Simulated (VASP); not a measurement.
# InP (F-43m) in VASP: a series of runs, part 2 of 2

VASP 6.6.1.

### 3 Single point, LDA

This run uses another cell than the first one, of 24.73 Å³/atom.

Contents of INCAR:

```
PREC = Accurate
ENCUT = 520
EDIFF = 1E-7
ISMEAR = 0
SIGMA = 0.02
LREAL = False
LASPH = True
NELM = 80
ALGO = Normal
ISIF = 2
LWAVE = False
LCHARG = True
GGA = CA
LELF = True
LVHAR = True
NBANDS = 16
```

Contents of KPOINTS:

```
regular mesh
0
Gamma
  10 10 10
```

Contents of POSCAR:

```
InP
1.0
    0.0000000000      2.9134367943      2.9134367943
    2.9134367943      0.0000000000      2.9134367943
    2.9134367943      2.9134367943      0.0000000000
In P
1 1
Direct
    0.0000000000      0.0000000000      0.0000000000
    0.7500000000      0.7500000000      0.7500000000
```

Potentials or basis: VASP PAW LDA potentials, release 64 (In_d, P).

Launch:

```console
cat potpaw_LDA.64/In_d/POTCAR potpaw_LDA.64/P/POTCAR > POTCAR
mpirun -np 1 vasp_std > vasp.out
```

OUTCAR:

```text
PREC = Accurate
   ENCUT = 520
   EDIFF = 1E-7
   ISMEAR = 0
   LREAL = False
   LASPH = True
   NELM = 80
   ISIF = 2
   GGA = CA

 ion  position               nearest neighbor table
   1  0.000  0.000  0.000-   2 2.52   2 2.52   2 2.52   2 2.52
   2  0.750  0.750  0.750-   1 2.52   1 2.52   1 2.52   1 2.52

  LATTYP: Found a face centered cubic cell.
 ALAT       =     5.8268735886

  Lattice vectors:

 A1 = (   0.0000000000,   2.9134367943,   2.9134367943)
 A2 = (   2.9134367943,   0.0000000000,   2.9134367943)
 A3 = (   2.9134367943,   2.9134367943,   0.0000000000)

Analysis of symmetry for initial positions (statically):
=====================================================================
 Subroutine PRICEL returns:
 Original cell was already a primitive cell.

 Routine SETGRP: Setting up the symmetry group for a
 face centered cubic supercell.

 Subroutine GETGRP returns: Found 24 space group operations
 (whereof 24 operations were pure point group operations)
 out of a pool of 48 trial point group operations.

The static configuration has the point symmetry T_d .

Analysis of symmetry for dynamics (positions and initial velocities):
=====================================================================
 Subroutine PRICEL returns:
 Original cell was already a primitive cell.

 Routine SETGRP: Setting up the symmetry group for a
 face centered cubic supercell.

 Subroutine GETGRP returns: Found 24 space group operations
 (whereof 24 operations were pure point group operations)
 out of a pool of 48 trial point group operations.

The dynamic configuration has the point symmetry T_d .

 Subroutine INISYM returns: Found 24 space group operations
 (whereof 24 operations are pure point group operations),
 and found     1 'primitive' translations

----------------------------------------------------------------------------------------

                                     Primitive cell

  volume of cell :      49.4592

  direct lattice vectors                    reciprocal lattice vectors
     0.000000000  2.913436794  2.913436794    -0.171618619  0.171618619  0.171618619
     2.913436794  0.000000000  2.913436794     0.171618619 -0.171618619  0.171618619
     2.913436794  2.913436794  0.000000000     0.171618619  0.171618619 -0.171618619

  length of vectors
     4.120221828  4.120221828  4.120221828     0.297252168  0.297252168  0.297252168

  position of ions in fractional coordinates (direct lattice)
     0.000000000  0.000000000  0.000000000
     0.750000000  0.750000000  0.750000000

  ion indices of the primitive-cell ions
   primitive index   ion index
                 1           1
                 2           2

----------------------------------------------------------------------------------------

 KPOINTS: regular mesh

Automatic generation of k-mesh.
 Grid dimensions read from file:
 generate k-points for:   10   10   10

 Generating k-lattice:

  Cartesian coordinates                     Fractional coordinates (reciprocal lattice)
    -0.017161862  0.017161862  0.017161862     0.100000000  0.000000000  0.000000000
     0.017161862 -0.017161862  0.017161862     0.000000000  0.100000000  0.000000000
     0.017161862  0.017161862 -0.017161862     0.000000000  0.000000000  0.100000000

  Length of vectors
     0.029725217  0.029725217  0.029725217

  Shift w.r.t. Gamma in fractional coordinates (k-lattice)
     0.000000000  0.000000000  0.000000000

 Subroutine IBZKPT returns following result:
 ===========================================

 Found     47 irreducible k-points:

 Following reciprocal coordinates:
            Coordinates               Weight
  0.000000  0.000000  0.000000      1.000000
  0.100000  0.000000  0.000000      8.000000
  0.200000  0.000000  0.000000      8.000000
  0.300000  0.000000  0.000000      8.000000
  0.400000  0.000000  0.000000      8.000000
  0.500000  0.000000  0.000000      4.000000
[... 16 lines left out ...]
  0.300000  0.300000  0.000000      6.000000
  0.400000  0.300000  0.000000     24.000000
 [... further k-points ...]
   k-points           NKPTS =     47   k-points in BZ     NKDIM =     47   number of bands    NBANDS=     16
   number of dos      NEDOS =    301   number of ions     NIONS =      2
   total plane-waves  NPLWV =  32768
   dimension x,y,z NGX =    32 NGY =   32 NGZ =   32
   dimension x,y,z NGXF=    64 NGYF=   64 NGZF=   64
   ions per type =               1   1
   NGX,Y,Z   is equivalent  to a cutoff of  12.91, 12.91, 12.91 a.u.
   NGXF,Y,Z  is equivalent  to a cutoff of  25.82, 25.82, 25.82 a.u.
 SYSTEM =  unknown system
   PREC   = accura    normal or accurate (medium, high low for compatibility)
   ISTART =      0    job   : 0-new  1-cont  2-samecut
   ICHARG =      2    charge: 1-file 2-atom 10-const
   ISPIN  =      1    spin polarized calculation?
   LNONCOLLINEAR =      F non collinear calculations
   LSORBIT =      F    spin-orbit coupling
   LASPH  =      T    aspherical Exc in radial PAW
   ENCUT  =  520.0 eV  38.22 Ry    6.18 a.u.   7.66  7.66  7.66*2*pi/ulx,y,z
   NELM   =     80;   NELMIN=  2; NELMDL= -5     # of ELM steps
   EDIFF  = 0.1E-06   stopping-criterion for ELM
   LREAL  =      F    real-space projection
   EDIFFG = 0.1E-05   stopping-criterion for IOM
   NSW    =      0    number of steps for IOM
   IBRION =     -1    ionic relax: 0-MD 1-quasi-New 2-CG
   NFREE  =      0    steps in history (QN), initial steepest desc. (CG)
   ISIF   =      2    stress and relaxation
   ISYM   =      2    0-nonsym 1-usesym 2-fastsym
   POTIM  = 0.5000    time-step for ionic-motion
   TEBEG  =    0.0;   TEEND  =   0.0 temperature during run
   PSTRESS=    0.0 pullay stress
   NELECT =      18.0000    total number of electrons
   NUPDOWN=      -1.0000    fix difference up-down
   EMIN   =  10.00;   EMAX   =-10.00  energy-range for DOS
   EFERMI =   0.00;   METHOD = LEGACY
   ISMEAR =     0;   SIGMA  =   0.02  broadening in eV -4-tet -1-fermi 0-gaus
   EFERMI_NEDOS =   21; number of points for ismear=-14 and -15
   IALGO  =     38    algorithm
   IMIX   =      4    mixing-type and parameters
     AMIX     =   0.40;   BMIX     =  1.00
     AMIX_MAG =   1.60;   BMIX_MAG =  1.00
  volume/ion in A,a.u.               =      24.73       166.88
  Fermi-wavevector in a.u.,A,eV,Ry     =   1.168827  2.208762 18.587674  1.366155
  Thomas-Fermi vector in A             =   2.305308
   LORBIT       =      0    0 simple, 1 ext, 2 COOP (PROOUT), +10 PAW based schemes
   GGA     = CA    functional components
   LHFCALC =     F    Hartree Fock is set to
   AEXX    =    0.0000 exact exchange contribution
   IVDW    =     0    specifies the selected vdW correction
   LEPSILON=     F    determine dielectric tensor
   LRPA    =     F    only Hartree local field effects (RPA)
 non-spin polarized calculation
 Gauss-broadening in eV      SIGMA  =   0.02
  energy-cutoff  :      520.00
  volume of cell :       49.46
 maximum number of plane-waves:      1363
   NGX = 15   NGY = 15   NGZ = 15

 number of electron      17.9999998 magnetization

 Free energy of the ion-electron system (eV)
  ---------------------------------------------------
  ext. energy  EPLUGINS =         0.00000000
  ---------------------------------------------------
  free energy    TOTEN  =        -9.67414338 eV

  energy without entropy =       -9.67414338  energy(sigma->0) =       -9.67414338

 E-fermi :   5.3051     XC(G=0):  -9.6867

 val. band max:        5.2034580817   @ k =   0.0000   0.0000   0.0000
 cond. band min:       5.8094127069   @ k =   0.0000   0.0000   0.0000
 fundamental gap:      0.6059546253
 Fermi energy:         5.3051185765

 k-point     1 :       0.0000    0.0000    0.0000
  band No.  band energies     occupation
      1      -9.0205      2.00000
      2      -9.0205      2.00000
      3      -9.0205      2.00000
      4      -8.8564      2.00000
      5      -8.8564      2.00000
      6      -6.4638      2.00000
[... 8 lines left out ...]
     15      14.6829      0.00000
     16      14.6829      0.00000
[... 419 lines left out ...]
 k-point    24 :       0.4000    0.3000    0.0000
  band No.  band energies     occupation
      1      -9.1789      2.00000
      2      -8.9383      2.00000
      3      -8.9345      2.00000
      4      -8.8956      2.00000
      5      -8.8276      2.00000
      6      -4.7216      2.00000
[... 8 lines left out ...]
     15      15.8390      0.00000
     16      17.9080      0.00000

 [... further k-points ...]

------------------------ aborting loop because EDIFF is reached ----------------------------------------

  FORCE on cell =-STRESS in cart. coord.  units (eV):
  Direction    XX          YY          ZZ          XY          YZ          ZX
  --------------------------------------------------------------------------------------
  -------------------------------------------------------------------------------------
  Total        0.0055182      0.0055182      0.0055182     -0.0000000      0.0000000     -0.0000000
  in kB        0.1787574      0.1787574      0.1787574     -0.0000000      0.0000000     -0.0000000
  external PRESSURE =       0.1787574 kB  Pullay stress =       0.0000000 kB

 VOLUME and BASIS-vectors are now :
 -----------------------------------------------------------------------------
  energy-cutoff  :      520.00
  volume of cell :       49.46
      direct lattice vectors                 reciprocal lattice vectors
     0.000000000  2.913436794  2.913436794    -0.171618619  0.171618619  0.171618619
     2.913436794  0.000000000  2.913436794     0.171618619 -0.171618619  0.171618619
     2.913436794  2.913436794  0.000000000     0.171618619  0.171618619 -0.171618619

 POSITION                                       TOTAL-FORCE (eV/Angst)
 -----------------------------------------------------------------------------------
      0.00000      0.00000      0.00000         0.000000      0.000000      0.000000
      4.37016      4.37016      4.37016        -0.000000     -0.000000     -0.000000
 -----------------------------------------------------------------------------------
    total drift:                                0.000000      0.000000     -0.000000

  FREE ENERGIE OF THE ION-ELECTRON SYSTEM (eV)
  ---------------------------------------------------
  free  energy   TOTEN  =        -9.6741433807 eV

  energy  without entropy=       -9.6741433807  energy(sigma->0) =       -9.67414338
```

OSZICAR:

```text
N       E                     dE             d eps       ncg     rms          rms(c)
DAV:   1     0.112269485909E+03    0.11227E+03   -0.85484E+03  1520   0.127E+03
DAV:   2    -0.223333454592E+01   -0.11450E+03   -0.10916E+03  1680   0.303E+02
DAV:   3    -0.990129187804E+01   -0.76680E+01   -0.76290E+01  2024   0.762E+01
DAV:   4    -0.101081958710E+02   -0.20690E+00   -0.20685E+00  1912   0.133E+01
DAV:   5    -0.101175983684E+02   -0.94025E-02   -0.94023E-02  2280   0.243E+00    0.598E+00
DAV:   6    -0.972302915914E+01    0.39457E+00   -0.58562E-01  2432   0.128E+01    0.354E+00
DAV:   7    -0.967956392133E+01    0.43465E-01   -0.14183E-01  2200   0.308E+00    0.119E+00
DAV:   8    -0.967431279345E+01    0.52511E-02   -0.13414E-02  1888   0.133E+00    0.376E-01
DAV:   9    -0.967411576288E+01    0.19703E-03   -0.99857E-04  2088   0.328E-01    0.179E-01
DAV:  10    -0.967414223967E+01   -0.26477E-04   -0.15708E-04  2232   0.184E-01    0.997E-02
DAV:  11    -0.967414566682E+01   -0.34271E-05   -0.35451E-05  2296   0.916E-02    0.592E-02
DAV:  12    -0.967414336477E+01    0.23020E-05   -0.49914E-06  1864   0.157E-02    0.975E-03
DAV:  13    -0.967414338065E+01   -0.15880E-07   -0.53670E-07  1968   0.399E-03
   1 F= -.96741434E+01 E0= -.96741434E+01  d E =-.203522E-15
```

stdout:

```text
POSCAR found type information on POSCAR InP
 POSCAR found :  2 types and       2 ions
 scaLAPACK will be used
 LDA part: xc-table for (Slater(with rela. corr.)+CA(PZ))
 , standard interpolation
 POSCAR, INCAR and KPOINTS ok, starting setup
 FFT: planning ... GRIDC
 FFT: planning ... GRID_SOFT
 FFT: planning ... GRID
 WAVECAR not read
 entering main loop
```

Wall time 31 s (1 thread of Oxide Virtual Turin-like, shared host); peak memory 0.14 GiB.

Results:

```
Free energy            : -9.6741 eV
Pressure               : 0.0 GPa
Band gap on the k mesh : 0.61 eV
```

Levels at points of the mesh, in eV from the valence-band top:
```
           k point  band 6  band 7  band 8  band 9  band 10  band 11  band 12  band 13
(0.00, 0.00, 0.00)  -11.67    0.00    0.00    0.00     0.61     3.96     3.96     3.96
(0.50, 0.00, 0.00)   -9.86   -5.92   -1.02   -1.02     1.37     4.71     4.71     6.93
(0.50, 0.50, 0.00)   -9.16   -5.94   -2.42   -2.42     1.57     2.12     9.10     9.55
```

Caveat: semilocal functionals underestimate gaps, and a narrow one can read as zero; spin-orbit coupling is left out, which moves the levels of the heavy elements.

### 4 Relaxation of cell and atoms, LDA

Contents of INCAR:

```
ALGO = Normal ; EDIFF = 1E-6
EDIFFG = -0.002 ; ENCUT = 600
IBRION = 2 ; ISIF = 3
ISMEAR = 0 ; LASPH = True
LCHARG = False ; LREAL = False
LWAVE = False ; NELM = 100
NSW = 100 ; PREC = Accurate
SIGMA = 0.02
```

Contents of KPOINTS:

```
k-points
0
Gamma
  10 10 10
```

Contents of POSCAR:

```
InP
1.0
    0.0000000000      2.9519763900      2.9519763900
    2.9519763900      0.0000000000      2.9519763900
    2.9519763900      2.9519763900      0.0000000000
In P
1 1
Direct
    0.0000000000      0.0000000000      0.0000000000
    0.7500000000      0.7500000000      0.7500000000
```

Launch:

```console
cat potpaw_LDA.64/In_d/POTCAR potpaw_LDA.64/P/POTCAR > POTCAR
mpirun -np 1 vasp_std > vasp.out
```

It took 88 s on 1 thread of Oxide Virtual Turin-like, shared host; peak memory 0.18 GiB.

It converged, with:

- Free energy: -9.6745 eV
- Relaxed volume: 24.75 Å³/atom
- Relaxed cell: a = 4.121 Å, b = 4.121 Å, c = 4.121 Å, α = 60.00°, β = 60.00°, γ = 60.00°
- Space group after relaxing (to 0.1 Å): F-43m (No. 216)
- Energy gained by relaxing: 7.9 meV/atom
- Ionic steps: 6
- Pressure after relaxing: 0.0 GPa
- Band gap on the k mesh: 0.60 eV

Step by step:
| step | energy change (eV) | largest force (eV/Å) | pressure (GPa) | volume (Å³) |
| --- | --- | --- | --- | --- |
| 1 | 0.0000 | 0.0000 | -2.52 | 51.45 |
| 2 | -0.0110 | 0.0000 | 1.57 | 48.49 |
| 3 | -0.0158 | 0.0000 | -0.02 | 49.51 |
| 4 | -0.0158 | 0.0000 | 0.05 | 49.47 |
| 5 | -0.0158 | 0.0000 | -0.04 | 49.53 |
| 6 | -0.0158 | 0.0000 | 0.01 | 49.50 |

Final structure:
```xyz
2
Lattice="0.0000 2.9142 2.9142 2.9142 0.0000 2.9142 2.9142 2.9142 0.0000" Properties=species:S:1:pos:R:3 pbc="T T T"
In    2.9142    2.9142    0.0000
P     4.3714    4.3714    4.3714
```

Levels at points of the mesh, in eV from the valence-band top:
| k point | band 6 | band 7 | band 8 | band 9 | band 10 | band 11 | band 12 | band 13 |
| --- | --- | --- | --- | --- | --- | --- | --- | --- |
| (0.00, 0.00, 0.00) | -11.66 | 0.00 | 0.00 | 0.00 | 0.60 | 3.96 | 3.96 | 3.96 |
| (0.50, 0.00, 0.00) | -9.85 | -5.92 | -1.02 | -1.02 | 1.37 | 4.71 | 4.71 | 6.93 |
| (0.50, 0.50, 0.00) | -9.16 | -5.93 | -2.42 | -2.42 | 1.57 | 2.12 | 9.10 | 9.54 |

Caveat: semilocal functionals underestimate gaps, and a narrow one can read as zero; spin-orbit coupling is left out, which moves the levels of the heavy elements.

### 5 The runs side by side

| task | cell | k mesh | cutoff (eV) | smearing | gap on the mesh (eV) | pressure (GPa) |
| --- | --- | --- | --- | --- | --- | --- |
| single point | a = 4.175 Å, angles 60.0°, 2 atoms | 6 × 6 × 6 | 520 | gaussian 0.1 eV | 0.39 | -2.6 |
| single point | a = 4.120 Å, angles 60.0°, 2 atoms | 10 × 10 × 10 | 520 | gaussian 0.02 eV | 0.61 | 0.0 |
| relaxation of cell and atoms | relaxed from a = 4.175 Å, angles 60.0°, 2 atoms | 10 × 10 × 10 | 600 | gaussian 0.02 eV | 0.60 | 0.0 |

Alike in all rows: level LDA; potentials or basis VASP PAW LDA potentials, release 64 (In_d, P); no spin polarisation.

Caveats: semilocal functionals underestimate gaps, and a narrow one can read as zero; spin-orbit coupling is left out, which moves the levels of the heavy elements.

Total energies depend on the potentials used, so only differences within one code and one set of settings carry meaning.
